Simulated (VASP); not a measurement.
A run of VASP 6.6.1 is set up as follows.

File INCAR:

```
SYSTEM = Mg2CdS3
  PREC = Accurate
  ENCUT = 520
  EDIFF = 1E-6
  ISMEAR = -1
  SIGMA = 0.03
  LREAL = .FALSE.
  LASPH = .TRUE.
  NELM = 100
  ALGO = Normal
  ISIF = 2
  LWAVE = .FALSE.
  LCHARG = .FALSE.
  GGA = PS
  NBANDS = 26
```

KPOINTS

```
regular mesh
0
G
  4 4 6
  0 0 0
```

Contents of POSCAR:

```
Mg2CdS3
1.0
    5.8242187047     -2.6319159524     -0.8554463554
    5.8242187047      2.6319159524     -0.8554463554
   -0.6527130854      0.0000000000      3.6687788022
Mg Cd S
2 1 3
Direct
    0.6658213525      0.6658213525      0.6659291031
    0.3341786475      0.3341786475      0.3340708969
    0.0000000000      0.0000000000      0.0000000000
    0.8268766403      0.8268766403      0.3266797149
    0.5000000000      0.5000000000      0.0000000000
    0.1731233597      0.1731233597      0.6733202851
```

Potentials or basis: VASP PAW PBE potentials, release 64 (Mg, Cd, S).

Run with:

```bash
$ cat potpaw_PBE.64/Mg/POTCAR potpaw_PBE.64/Cd/POTCAR potpaw_PBE.64/S/POTCAR > POTCAR
$ mpirun -np 1 vasp_std > vasp.out
```

Estimate the band gap on the k mesh.

1.42 eV (least direct gap 1.52 eV).

Estimate the pressure.

0.1 GPa.

What does it give for the largest force?

0.041 eV/Å.

Forces on the atoms (eV/Å):
```
Mg   0.009  0.000 -0.001
Mg  -0.009  0.000  0.001
Cd   0.000  0.000  0.000
S   -0.041  0.000 -0.004
S    0.000  0.000  0.000
S    0.041  0.000  0.004
```

Caveat: the PAW data sets were made with another functional, which shifts forces and pressure a little. A k mesh can miss the band edges.

Time and hardware: the PBEsol single point behind this (6 atoms in its input) took 1.7 min on one MPI rank of Intel Xeon 8259CL. The host was shared, so the time is rough.
